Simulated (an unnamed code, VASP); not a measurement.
Two plane-wave programs on Bi

POSCAR

```
Bi
1.0
    4.6070853042      0.0000000000      0.0000000000
   -2.3035426521      3.9898529108      0.0000000000
    0.0000000000      0.0000000000     12.1838700000
Bi
2
Direct
    0.3333333333      0.6666666667      0.2500000000
    0.6666666667      0.3333333333      0.7500000000
```

The input INCAR.step1:

```
PREC     = Accurate       # precision mode
ENCUT    = 520            # plane-wave cutoff, eV
ISMEAR   = 0              # smearing method
SIGMA    = 0.15           # smearing width, eV
LREAL    = False          # projectors in reciprocal space
LASPH    = True           # aspherical terms in the spheres
NELM     = 100            # most SCF steps
NBANDS   = 22             # bands
GGA      = PE             # functional
ALGO     = Normal         # electronic algorithm
EDIFF    = 1E-4           # SCF threshold, eV
LWAVE    = True           # write WAVECAR
LCHARG   = False          # write CHGCAR
```

The input INCAR.step2:

```
PREC     = Accurate       # precision mode
ENCUT    = 520            # plane-wave cutoff, eV
EDIFF    = 1E-6           # SCF threshold, eV
ISMEAR   = 0              # smearing method
SIGMA    = 0.15           # smearing width, eV
LREAL    = False          # projectors in reciprocal space
LASPH    = True           # aspherical terms in the spheres
NELM     = 100            # most SCF steps
ALGO     = Normal         # electronic algorithm
ISIF     = 2              # what is computed and relaxed
LWAVE    = False          # write WAVECAR
LCHARG   = False          # write CHGCAR
METAGGA  = R2SCAN         # meta-GGA
LMIXTAU  = True         
NBANDS   = 22             # bands
ISTART   = 1
```

The input KPOINTS:

```
Automatic mesh
0
Gamma
  12 12 4
```

Input for the unnamed code:

```yaml
crystal:
  lattice:
    - [4.6070853042, 0.0, 0.0]
    - [-2.3035426521, 3.9898529108, 0.0]
    - [0.0, 0.0, 12.18387]
  atoms:
    - { symbol: Bi, position: [0.3333333333, 0.6666666667, 0.25] }
    - { symbol: Bi, position: [0.6666666667, 0.3333333333, 0.75] }
basis:
  ecutwfc: 500
kpoints:
  mp_grid: { grid: [12, 12, 4] }
hamiltonian:
  xc: r2scan
scf:
  occupations: { method: gaussian, width: 0.15 }
output:
  forces: true
  stress: true
  eigenvalues: true
```

Change from the starting cell: strain +0.015 along x and y, +0.030 along z, atoms carried along.

Alike in both runs: task single point; functional r2SCAN; k mesh 12 × 12 × 4; occupations gaussian, width 0.15 eV; no spin polarisation.

```csv
,VASP,unnamed code
version,VASP 6.6.1,unnamed code
potentials or method,"VASP PAW PBE potentials, release 64 (Bi_d)","scalar-relativistic, plane waves, PAW"
plane-wave cutoff (eV),520,500
valence electrons in the cell,30,30
```

```tsv
	VASP	unnamed code	unnamed code less VASP
gap on the k mesh at the Fermi level (eV)	none	none	-
pressure (GPa)	-3.2	-3.2	+0.02
traceless stress, the component that is largest in VASP (GPa)	2.82	2.82	+0.001
```

VASP's potentials were made for PBE, not for r2SCAN. A gap of «none» marks a metal or a gap that the smearing closes. With one functional, cell and mesh, what is left measures potentials, basis and numerics.

Neither program's run includes spin-orbit coupling.

Run times:

- unnamed code: 29 s of wall time on 1 thread of an Arm Neoverse V2, started by `dft run input.yaml --threads 1 --pin off --max-ram 2560MiB --backend cpu --events-out ev --progress --plain --runs-dir out`.

Each run was timed once on a shared host, so it is rough. A time includes anything else that the run computed. The unnamed code was a development build.
